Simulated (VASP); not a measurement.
Write the native input for VASP 6.6.1 that does the following.

- Task: single point
- Functional: PBE
- Potentials or basis: VASP PAW PBE potentials, release 64 (As_d)
- Cutoff: 400 eV
- k mesh: 6 × 6 × 1
- Occupations: gaussian, width 0.1 eV
- Spin: no spin polarisation
- Dipole correction: yes
- Further INCAR settings: ALGO = Normal; EDIFF = 1e-06; NBANDS = 22; NELMDL = -8

The structure of As lies in POSCAR:

```
As
1.0
    3.6123264925      0.0000000000      0.0000000000
   -1.8061632462      3.1283665093      0.0000000000
    0.0000000000      0.0000000000     28.0000000000
As
2
Direct
    0.3333333333      0.6666666667      0.5247623154
    0.6666666667      0.3333333333      0.4752376846
```

One way to write it, as run:

INCAR

```
ALGO     = Normal         # electronic algorithm
DIPOL    = 0.5 0.5 0.500
EDIFF    = 1E-6           # SCF threshold, eV
ENCUT    = 400            # plane-wave cutoff, eV
GGA      = PE             # functional
GGA_COMPAT= F            
IDIPOL   = 3            
ISIF     = 2              # what is computed and relaxed
ISMEAR   = 0              # smearing method
LASPH    = T              # aspherical terms in the spheres
LCHARG   = T              # write CHGCAR
LDIPOL   = T            
LELF     = T              # ELF
LREAL    = F              # projectors in reciprocal space
LVACPOTAV= T            
LVHAR    = T            
LWAVE    = F              # write WAVECAR
NBANDS   = 22             # bands
NELM     = 120            # most SCF steps
NELMDL   = -8           
PREC     = Accurate       # precision mode
SIGMA    = 0.1            # smearing width, eV
```

KPOINTS

```
k-points
0
Gamma
  6 6 1
```

Potentials or basis: VASP PAW PBE potentials, release 64 (As_d).

Command:

```sh
$ cat potpaw_PBE.64/As_d/POTCAR > POTCAR
$ mpirun -np 1 vasp_std > vasp.out
```

Results of the run:

```yaml
Largest_force: 0.025 eV/Å
Band_gap_on_the_k_mesh: 1.66 eV (least direct gap 1.94 eV)
```

Wall time 60 s on 1 thread of AMD EPYC 7R13 Processor (Zen 3), with other jobs on the host, peak memory 0.27 GiB.
